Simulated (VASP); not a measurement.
AlNi (CsCl type):

```
Ni Al
1.0
     2.79951    0.00000    0.00000
     0.00000    2.79951    0.00000
     0.00000    0.00000    2.79951
Ni Al
1 1
Direct
  0.00000 0.00000 0.00000
  0.50000 0.50000 0.50000
```

```yaml
Program: VASP 6.6.1
Task: relaxation of cell and atoms
Functional: PBE
Potentials_or_basis: VASP PAW PBE potentials, release 64 (Ni, Al)
Cutoff: 600 eV
k_mesh: 14 × 14 × 14
Occupations: fermi-dirac, width 0.08 eV
Spin: no spin polarisation
```

At the start: pressure 19.4 GPa; volume 10.97 Å³/atom.

Task: How do energy, volume and symmetry change on relaxing?

Result: Over 17 steps the energy falls by 63.3 meV/atom and the volume is 12.11 Å³/atom (+10.4 %); space group Pm-3m (No. 221, to 0.1 Å) before and after.

Step by step:
```tsv
step	energy change (eV)	largest force (eV/Å)	pressure (GPa)	volume (Å³)
1	0.0000	0.0000	19.43	21.94
2	-0.0406	0.0000	-11.44	26.44
3	-0.1266	0.0000	-0.15	24.24
4	-0.1266	0.0000	0.18	24.20
5	-0.1266	0.0000	0.17	24.20
6	-0.1266	0.0000	0.16	24.20
7	-0.1266	0.0000	0.16	24.20
8	-0.1266	0.0000	0.16	24.20
9	-0.1266	0.0000	0.16	24.20
10	-0.1266	0.0000	0.16	24.20
11	-0.1266	0.0000	0.16	24.20
12	-0.1266	0.0000	0.15	24.20
13	-0.1266	0.0000	0.15	24.20
14	-0.1266	0.0000	0.14	24.20
15	-0.1266	0.0000	0.12	24.20
16	-0.1266	0.0000	0.08	24.21
17	-0.1266	0.0000	0.00	24.22
```

Final structure:
```yaml
crystal:
  lattice:
    - [2.89335, 0.00000, 0.00000]
    - [0.00000, 2.89335, 0.00000]
    - [0.00000, 0.00000, 2.89335]
  atoms:
    - { symbol: Ni, position: [0.00000, 0.00000, 0.00000] }
    - { symbol: Al, position: [0.50000, 0.50000, 0.50000] }
```

Time and hardware: the PBE cell relaxation behind this (2 atoms in its input) needed 6.4 min on one MPI rank of Intel Xeon 8481C. The command was `mpirun -np 1 vasp_std > vasp.out`. The host was shared with other jobs, which can slow a run.
